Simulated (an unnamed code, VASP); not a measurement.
**One calculation of CsH, two programs**

```
Cs H
1.0
     0.00000    3.18800    3.18800
     3.18800    0.00000    3.18800
     3.18800    3.18800    0.00000
Cs H
1 1
Direct
  0.05881 0.05881 0.94119
  0.50000 0.50000 0.50000
```

Change from the starting cell: all Cs atoms moved +0.375 Å, as atom 1 along Cartesian [0 0 1].

Alike in both runs: task single point; functional LDA; k mesh 8 × 8 × 8; occupations gaussian, width 0.05 eV; no spin polarisation.

```csv
,VASP,unnamed code
version,VASP 6.6.1,unnamed code
potentials or method,"VASP PAW LDA potentials, release 64 (Cs_sv, H)","scalar-relativistic, plane waves, PAW"
plane-wave cutoff (eV),520,420
valence electrons in the cell,10,10
```

VASP gave:

```
gap on the k mesh at the Fermi level (eV)                     : 2.06
least direct gap on the mesh (eV)                             : 2.06
pressure (GPa)                                                : -0.9
traceless stress, the component that is largest in VASP (GPa) : 0.94
rms of the force components (eV/Å)                            : 0.142
```

Which values does the unnamed code return?

gap on the k mesh at the Fermi level (eV): 2.08; least direct gap on the mesh (eV): 2.08; pressure (GPa): -0.9; traceless stress, the component that is largest in VASP (GPa): 0.92; rms of the force components (eV/Å): 0.139.

LDA's correlation is that of Perdew and Zunger in VASP and of Perdew and Wang (1992) in the unnamed code. Atom by atom the forces differ by 0.003 eV/Å (rms over components).

Neither program's run includes spin-orbit coupling.

Run times:

- unnamed code: 2 s of wall time on 1 thread of a virtual AMD Turin (Zen 5), started by `dft run input.yaml --threads 1 --pin off --max-ram 2560MiB --backend cpu --events-out ev --progress --plain --runs-dir out`.

Each time is that of a single run on a host shared with other jobs, which can slow it. A time includes anything else that the run computed. The unnamed code was a development build. These times show the scale of the cost.
